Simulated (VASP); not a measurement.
# Ge (Fd-3m) in VASP: molecular dynamics with PBE+D3(BJ)

Aim: the molecular dynamics of Ge with PBE+D3(BJ).

All numbers are computed with VASP 6.6.1; they aren't measurements. Logs are shortened: lines on timing, memory, paths and dates and some standing lists are left out, and cuts for length are marked.

### 1 The cell of the first run

It takes space group Fd-3m (No. 227, cubic). Conventional cell: a = 5.930 Å, b = 5.930 Å, c = 5.930 Å, α = 90.00°, β = 90.00°, γ = 90.00°. Within 3.4 Å of Ge (site symmetry -43m) lie 4 Ge at 2.57 Å.

### 2 Molecular dynamics, PBE+D3(BJ)

The input, INCAR:

```
PREC = Accurate ; ENCUT = 520
EDIFF = 1E-5 ; ISMEAR = -1
SIGMA = 0.36 ; LREAL = Auto
LASPH = True ; NELM = 60
ALGO = Normal ; ISIF = 2
LWAVE = False ; LCHARG = False
GGA = PE ; IVDW = 12
IBRION = 0 ; NSW = 40
POTIM = 2.25 ; TEBEG = 4200.0
TEEND = 4200.0 ; ISYM = 0
NELMIN = 4 ; RANDOM_SEED = 816832 0 0
MDALGO = 3 ; LANGEVIN_GAMMA = 20
KPAR = 2
```

The input, KPOINTS:

```
regular mesh
0
Gamma
  2 2 2
```

The input, POSCAR:

```
Ge
1.0
    0.0000000000      5.9299230000      5.9299230000
    5.9299230000      0.0000000000      5.9299230000
    5.9299230000      5.9299230000      0.0000000000
Ge
16
Direct
    0.0000000000      0.0000000000      0.0000000000
    0.1250000000      0.1250000000      0.1250000000
    0.0000000000      0.0000000000      0.5000000000
    0.1250000000      0.1250000000      0.6250000000
    0.0000000000      0.5000000000      0.0000000000
    0.1250000000      0.6250000000      0.1250000000
    0.0000000000      0.5000000000      0.5000000000
    0.1250000000      0.6250000000      0.6250000000
    0.5000000000      0.0000000000      0.0000000000
    0.6250000000      0.1250000000      0.1250000000
    0.5000000000      0.0000000000      0.5000000000
    0.6250000000      0.1250000000      0.6250000000
    0.5000000000      0.5000000000      0.0000000000
    0.6250000000      0.6250000000      0.1250000000
    0.5000000000      0.5000000000      0.5000000000
    0.6250000000      0.6250000000      0.6250000000
```

Potentials or basis: VASP PAW PBE potentials, release 64 (Ge_d).

Command:

```console
cat potpaw_PBE.64/Ge_d/POTCAR > POTCAR
mpirun -np 4 vasp_std > vasp.out
```

OUTCAR:

```text
PREC = Accurate
   ENCUT = 520
   EDIFF = 1E-5
   ISMEAR = -1
   LREAL = Auto
   LASPH = True
   NELM = 60
   ISIF = 2
   GGA = PE
   IVDW = 12
   IBRION = 0
   NSW = 40
   POTIM = 2.25
   TEBEG = 4200.0
   ISYM = 0
   NELMIN = 4
 IVDW          = 12

 ion  position               nearest neighbor table
   1  0.000  0.000  0.000-   2 2.57   4 2.57   6 2.57  10 2.57
   2  0.125  0.125  0.125-   1 2.57   3 2.57   5 2.57   9 2.57
   3  0.000  0.000  0.500-   4 2.57   2 2.57   8 2.57  12 2.57
   4  0.125  0.125  0.625-   3 2.57   1 2.57   7 2.57  11 2.57
   5  0.000  0.500  0.000-   6 2.57   2 2.57   8 2.57  14 2.57
   6  0.125  0.625  0.125-   5 2.57   1 2.57   7 2.57  13 2.57
[... 8 lines left out ...]
  15  0.500  0.500  0.500-  16 2.57  12 2.57  14 2.57   8 2.57
  16  0.625  0.625  0.625-  15 2.57  11 2.57  13 2.57   7 2.57

IMPORTANT INFORMATION: All symmetrisations will be switched off!
NOSYMM: (Re-)initialisation of all symmetry stuff for point group C_1.

----------------------------------------------------------------------------------------

                                     Primitive cell

  volume of cell :     417.0395

  direct lattice vectors                    reciprocal lattice vectors
     0.000000000  5.929923000  5.929923000    -0.084318127  0.084318127  0.084318127
     5.929923000  0.000000000  5.929923000     0.084318127 -0.084318127  0.084318127
     5.929923000  5.929923000  0.000000000     0.084318127  0.084318127 -0.084318127

  length of vectors
     8.386177530  8.386177530  8.386177530     0.146043280  0.146043280  0.146043280

  position of ions in fractional coordinates (direct lattice)
     0.000000000  0.000000000  0.000000000
     0.125000000  0.125000000  0.125000000
     0.000000000  0.000000000  0.500000000
     0.125000000  0.125000000  0.625000000
     0.000000000  0.500000000  0.000000000
     0.125000000  0.625000000  0.125000000
[... 8 lines left out ...]
     0.500000000  0.500000000  0.500000000
     0.625000000  0.625000000  0.625000000

  ion indices of the primitive-cell ions
   primitive index   ion index
                 1           1
                 2           2
                 3           3
                 4           4
                 5           5
                 6           6
[... 8 lines left out ...]
                15          15
                16          16

----------------------------------------------------------------------------------------

 KPOINTS: regular mesh

Automatic generation of k-mesh.
 Grid dimensions read from file:
 generate k-points for:    2    2    2

 Generating k-lattice:

  Cartesian coordinates                     Fractional coordinates (reciprocal lattice)
    -0.042159063  0.042159063  0.042159063     0.500000000  0.000000000  0.000000000
     0.042159063 -0.042159063  0.042159063     0.000000000  0.500000000  0.000000000
     0.042159063  0.042159063 -0.042159063     0.000000000  0.000000000  0.500000000

  Length of vectors
     0.073021640  0.073021640  0.073021640

  Shift w.r.t. Gamma in fractional coordinates (k-lattice)
     0.000000000  0.000000000  0.000000000

 Subroutine IBZKPT returns following result:
 ===========================================

 Found      8 irreducible k-points:

 Following reciprocal coordinates:
            Coordinates               Weight
  0.000000  0.000000  0.000000      1.000000
  0.500000  0.000000  0.000000      1.000000
  0.000000  0.500000  0.000000      1.000000
  0.000000  0.000000  0.500000      1.000000
  0.500000  0.500000  0.500000      1.000000
  0.500000  0.500000  0.000000      1.000000
  0.000000  0.500000  0.500000      1.000000
  0.500000  0.000000  0.500000      1.000000
   k-points           NKPTS =      8   k-points in BZ     NKDIM =      8   number of bands    NBANDS=    134
   number of dos      NEDOS =    301   number of ions     NIONS =     16
   total plane-waves  NPLWV = 262144
   dimension x,y,z NGX =    64 NGY =   64 NGZ =   64
   dimension x,y,z NGXF=   128 NGYF=  128 NGZF=  128
   ions per type =              16
   NGX,Y,Z   is equivalent  to a cutoff of  12.69, 12.69, 12.69 a.u.
   NGXF,Y,Z  is equivalent  to a cutoff of  25.37, 25.37, 25.37 a.u.
 SYSTEM =  unknown system
   PREC   = accura    normal or accurate (medium, high low for compatibility)
   ISTART =      0    job   : 0-new  1-cont  2-samecut
   ICHARG =      2    charge: 1-file 2-atom 10-const
   ISPIN  =      1    spin polarized calculation?
   LNONCOLLINEAR =      F non collinear calculations
   LSORBIT =      F    spin-orbit coupling
   LASPH  =      T    aspherical Exc in radial PAW
   ENCUT  =  520.0 eV  38.22 Ry    6.18 a.u.  15.59 15.59 15.59*2*pi/ulx,y,z
   NELM   =     60;   NELMIN=  4; NELMDL= -5     # of ELM steps
   EDIFF  = 0.1E-04   stopping-criterion for ELM
   LREAL  =      T    real-space projection
   EDIFFG = 0.1E-03   stopping-criterion for IOM
   NSW    =     40    number of steps for IOM
   IBRION =      0    ionic relax: 0-MD 1-quasi-New 2-CG
   NFREE  =      0    steps in history (QN), initial steepest desc. (CG)
   ISIF   =      2    stress and relaxation
   ISYM   =      0    0-nonsym 1-usesym 2-fastsym
   POTIM  = 2.2500    time-step for ionic-motion
   TEBEG  = 4200.0;   TEEND  =4200.0 temperature during run
   PSTRESS=    0.0 pullay stress
   NELECT =     224.0000    total number of electrons
   NUPDOWN=      -1.0000    fix difference up-down
   EMIN   =  10.00;   EMAX   =-10.00  energy-range for DOS
   EFERMI =   0.00;   METHOD = LEGACY
   ISMEAR =    -1;   SIGMA  =   0.36  broadening in eV -4-tet -1-fermi 0-gaus
   EFERMI_NEDOS =   21; number of points for ismear=-14 and -15
   IALGO  =     38    algorithm
   IMIX   =      4    mixing-type and parameters
     AMIX     =   0.40;   BMIX     =  1.00
     AMIX_MAG =   1.60;   BMIX_MAG =  1.00
  volume/ion in A,a.u.               =      26.06       175.90
  Fermi-wavevector in a.u.,A,eV,Ry     =   1.330756  2.514764 24.094716  1.770912
  Thomas-Fermi vector in A             =   2.459819
   LORBIT       =      0    0 simple, 1 ext, 2 COOP (PROOUT), +10 PAW based schemes
   GGA     = PE    functional components
   LHFCALC =     F    Hartree Fock is set to
   AEXX    =    0.0000 exact exchange contribution
   IVDW    =    12    specifies the selected vdW correction
   LEPSILON=     F    determine dielectric tensor
   LRPA    =     F    only Hartree local field effects (RPA)
 molecular dynamics for ions
 non-spin polarized calculation
  energy-cutoff  :      520.00
  volume of cell :      417.04
 maximum number of plane-waves:     11278
 NGX is ok and might be reduce to    64

--------------------------------------- Ionic step        1  -------------------------------------------

 number of electron     224.0000043 magnetization

 Free energy of the ion-electron system (eV)
  ---------------------------------------------------
  ext. energy  EPLUGINS =         0.00000000
  ---------------------------------------------------
  free energy    TOTEN  =       -71.11250436 eV

  energy without entropy =      -68.72754011  energy(sigma->0) =      -69.92002223

------------------------ aborting loop because EDIFF is reached ----------------------------------------

 Edisp (eV)   -4.17719

 E8    (eV) :    -1.8655

  FORCE on cell =-STRESS in cart. coord.  units (eV):
  Direction    XX          YY          ZZ          XY          YZ          ZX
  --------------------------------------------------------------------------------------
  -------------------------------------------------------------------------------------
  Total      -8.56106    -8.56101    -8.56099     0.00041     0.00019     0.00075
  in kB     -32.88978   -32.88958   -32.88950     0.00159     0.00074     0.00287
  external pressure =      -32.89 kB  Pullay stress =        0.00 kB
[... 165 lines left out ...]
  ENERGY OF THE ELECTRON-ION-THERMOSTAT SYSTEM (eV)
  ---------------------------------------------------
% ion-electron   TOTEN  =       -75.166757  see above
  kinetic energy EKIN   =         9.806009
  kin. lattice  EKIN_LAT=         0.000000  (temperature 4741.39 K)
  nose potential ES     =         0.000000
  nose kinetic   EPS    =         0.000000
  ---------------------------------------------------
  total energy   ETOTAL =       -65.360748 eV

[... ionic steps 4 to 37 ...]

--------------------------------------- Ionic step       38  -------------------------------------------

 number of electron     224.0000006 magnetization

------------------------ aborting loop because EDIFF is reached ----------------------------------------

 Edisp (eV)   -4.68378

 E8    (eV) :    -2.0888
[... 109 lines left out ...]
  ENERGY OF THE ELECTRON-ION-THERMOSTAT SYSTEM (eV)
  ---------------------------------------------------
% ion-electron   TOTEN  =       -70.808518  see above
  kinetic energy EKIN   =         8.017377
  kin. lattice  EKIN_LAT=         0.000000  (temperature 3876.55 K)
  nose potential ES     =         0.000000
  nose kinetic   EPS    =         0.000000
  ---------------------------------------------------
  total energy   ETOTAL =       -62.791141 eV

--------------------------------------- Ionic step       40  -------------------------------------------

 number of electron     224.0000008 magnetization

 Free energy of the ion-electron system (eV)
  ---------------------------------------------------
  ext. energy  EPLUGINS =         0.00000000
  ---------------------------------------------------
  free energy    TOTEN  =       -66.07056865 eV

  energy without entropy =      -62.74774513  energy(sigma->0) =      -64.40915689

 E-fermi :   3.5964     XC(G=0):  -9.3355

 val. band max:        3.5891806021   @ k =   0.5000   0.0000   0.5000
 cond. band min:       3.6751677888   @ k =   0.0000   0.5000   0.0000
 fundamental gap:      0.0859871867
 Fermi energy:         3.5964234165

 k-point     1 :       0.0000    0.0000    0.0000
  band No.  band energies     occupation
      1     -21.5246      2.00000
      2     -21.3825      2.00000
      3     -21.3201      2.00000
      4     -21.2963      2.00000
      5     -21.2733      2.00000
      6     -21.2132      2.00000
[... 1005 lines left out ...]
    123       6.8304      0.00025
    124       6.9516      0.00018
 [bands above 124 left out]

------------------------ aborting loop because EDIFF is reached ----------------------------------------

 Edisp (eV)   -4.68586

 E8    (eV) :    -2.0897

  FORCE on cell =-STRESS in cart. coord.  units (eV):
  Direction    XX          YY          ZZ          XY          YZ          ZX
  --------------------------------------------------------------------------------------
  -------------------------------------------------------------------------------------
  Total       0.05873     0.68930     4.10263    -2.04893     5.01845    -0.65078
  in kB       0.22563     2.64816    15.76142    -7.87154    19.27981    -2.50015
  external pressure =        6.21 kB  Pullay stress =        0.00 kB
[... 37 lines left out ...]
  ENERGY OF THE ELECTRON-ION-THERMOSTAT SYSTEM (eV)
  ---------------------------------------------------
% ion-electron   TOTEN  =       -70.756432  see above
  kinetic energy EKIN   =         8.204277
  kin. lattice  EKIN_LAT=         0.000000  (temperature 3966.92 K)
  nose potential ES     =         0.000000
  nose kinetic   EPS    =         0.000000
  ---------------------------------------------------
  total energy   ETOTAL =       -62.552156 eV
```

Wall time 67 min (4 MPI ranks of Intel Xeon 6975P-C (Granite Rapids), shared host); peak memory 0.69 GiB.

Results:

| Property | Result |
| --- | --- |
| Dispersion energy per atom | -0.293 eV |

Caveat: the k points lie up to 0.46 Å⁻¹ apart; so wide a smearing shifts energies and pressures.
